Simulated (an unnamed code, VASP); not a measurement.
CsCl in VASP and in the unnamed code

File INCAR:

```
PREC = Accurate
ENCUT = 500
EDIFF = 1E-6
ISMEAR = 0
SIGMA = 0.05
LREAL = False
LASPH = True
NELM = 120
ALGO = Normal
ISIF = 2
LWAVE = False
LCHARG = False
GGA = PE
NBANDS = 15
GGA_COMPAT = False
```

The input KPOINTS:

```
Automatic mesh
0
Gamma
  6 6 6
```

The input POSCAR:

```
CsCl
1.0
    4.1230000000      0.0000000000      0.0385500500
    0.0000000000      4.1230000000      0.0000000000
    0.0385500500      0.0000000000      4.1230000000
Cs Cl
1 1
Direct
    0.0000000000      0.0000000000      0.0000000000
    0.5000000000      0.5000000000      0.5000000000
```

Input for the unnamed code:

```yaml
crystal:
  lattice:
    - [4.123, 0.0, 0.03855005]
    - [0.0, 4.123, 0.0]
    - [0.03855005, 0.0, 4.123]
  atoms:
    - { symbol: Cs, position: [0.0, 0.0, 0.0] }
    - { symbol: Cl, position: [0.5, 0.5, 0.5] }
basis:
  ecutwfc: 420
kpoints:
  mp_grid: { grid: [6, 6, 6] }
hamiltonian:
  xc: pbe
scf:
  occupations: { method: gaussian, width: 0.05 }
output:
  forces: true
  stress: true
  eigenvalues: true
  write_density: true
  write_potential: true
  elf: true
  volumetric_format: npy
```

Change from the starting cell: strain +0.0187 x Voigt [0, 0, 0, 0, 1, 0], atoms carried along.

Alike in both runs: task single point; functional PBE; k mesh 6 × 6 × 6; occupations gaussian, width 0.05 eV; no spin polarisation.

|  | VASP | unnamed code |
| --- | --- | --- |
| version | VASP 6.6.1 | unnamed code |
| potentials or method | VASP PAW PBE potentials, release 64 (Cs_sv, Cl), cutoff 500 eV | scalar-relativistic, plane waves, PAW |
| valence electrons in the cell | 16 | 16 |

```csv
,VASP,unnamed code,unnamed code less VASP
gap on the k mesh at the Fermi level (eV),5.25,5.26,+0.012
least direct gap on the mesh (eV),5.25,5.26,+0.012
pressure (GPa),1.0,1.0,-0.02
"traceless stress, the component that is largest in VASP (GPa)",-0.15,-0.15,+0.005
```

Spin-orbit coupling is off throughout.

Run times:

- unnamed code: 3.6 s of wall time on 1 thread of an Arm Neoverse V1, started by `dft run input.yaml --threads 1 --pin off --max-ram 2560MiB --backend cpu --events-out ev --progress --plain --runs-dir out`.

Each run was timed once on a host shared with other jobs, which can slow it. A time includes anything else that the run computed. The unnamed code was a development build.
